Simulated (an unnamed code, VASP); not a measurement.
**One calculation of Al2O3, two programs**

Contents of INCAR:

```
SYSTEM = Al2O3
ALGO = Normal ; EDIFF = 1E-7
EDIFFG = -0.02 ; ENCUT = 520
GGA = PE ; IBRION = 2
ISIF = 2 ; ISMEAR = -1
KPAR = 2 ; LASPH = .True.
LCHARG = .False. ; LREAL = .False.
LWAVE = .False. ; NELM = 60
NSW = 80 ; PREC = Accurate
SIGMA = 0.02
```

File KPOINTS:

```
k-points
0
Gamma
  8 8 8
  0 0 0
```

The input POSCAR:

```
Al2O3
1.0
    2.3802500000      1.3742379782      4.3318666667
   -2.3802500000      1.3742379782      4.3318666667
    0.0000000000     -2.7484759565      4.3318666667
Al O
4 6
Direct
    0.3521600000      0.3521600000      0.3521600000
    0.1478400000      0.1478400000      0.1478400000
    0.6478400000      0.6478400000      0.6478400000
    0.8521600000      0.8521600000      0.8521600000
    0.5566800000      0.9433200000      0.2500000000
    0.2500000000      0.5566800000      0.9433200000
    0.9433200000      0.2500000000      0.5566800000
    0.4433200000      0.0566800000      0.7500000000
    0.7500000000      0.4433200000      0.0566800000
    0.0566800000      0.7500000000      0.4433200000
```

Input for the unnamed code:

```yaml
crystal:
  lattice:
    - [2.38025, 1.3742379782, 4.3318666667]
    - [-2.38025, 1.3742379782, 4.3318666667]
    - [0.0, -2.7484759565, 4.3318666667]
  atoms:
    - { symbol: Al, position: [0.35216, 0.35216, 0.35216] }
    - { symbol: Al, position: [0.14784, 0.14784, 0.14784] }
    - { symbol: Al, position: [0.64784, 0.64784, 0.64784] }
    - { symbol: Al, position: [0.85216, 0.85216, 0.85216] }
    - { symbol: O, position: [0.55668, 0.94332, 0.25] }
    - { symbol: O, position: [0.25, 0.55668, 0.94332] }
    - { symbol: O, position: [0.94332, 0.25, 0.55668] }
    - { symbol: O, position: [0.44332, 0.05668, 0.75] }
    - { symbol: O, position: [0.75, 0.44332, 0.05668] }
    - { symbol: O, position: [0.05668, 0.75, 0.44332] }
kpoints:
  mp_grid: { grid: [8, 8, 8] }
scf:
  occupations: { method: fermi_dirac, width: 0.02 }
hamiltonian:
  xc: pbe
  pseudopotentials: { kind: paw }
output:
  forces: true
  stress: true
  populations: true
  efg:
    quadrupole_moments_barn: { Al: 0.1466, O: -0.02558 }
    contact_densities: true
relax:
  f_tol: 0.02
  max_steps: 60
```

Alike in both runs: task relaxation of the atoms; functional PBE; k mesh 8 × 8 × 8; occupations fermi-dirac, width 0.02 eV; no spin polarisation.

|  | VASP | unnamed code |
| --- | --- | --- |
| version | VASP 6.6.1 | unnamed code |
| potentials or method | VASP PAW PBE potentials, release 64 (Al, O) | plane-wave PAW, scalar-relativistic |
| plane-wave cutoff (eV) | 520 | 420 |
| valence electrons in the cell | 48 | 48 |

|  | VASP | unnamed code | unnamed code less VASP |
| --- | --- | --- | --- |
| gap on the k mesh at the Fermi level, each at its own relaxed structure (eV) | 6.22 | 6.22 | 0.000 |

The unnamed code's warnings: stress scf threshold loose.

How long it took:

|  | unnamed code | VASP |
| --- | --- | --- |
| wall time | 3.8 s | not given |
| run on | 4 threads | 2 cores (one MPI rank each) |
| processor | Intel Xeon Platinum 8488C (Sapphire Rapids) | Intel Xeon Platinum 8488C (Sapphire Rapids) |
| launch command | `dft run input.yaml --threads 4 --pin off --max-ram 10240MiB --backend cpu --events-out ev --progress --plain --runs-dir out` | `mpirun -np 2 vasp_std > vasp.out` |

Each time is that of a single run on a host shared with other jobs, which can slow it. The unnamed code's time covers its whole relaxation, of 3 steps. The unnamed code was a development build.
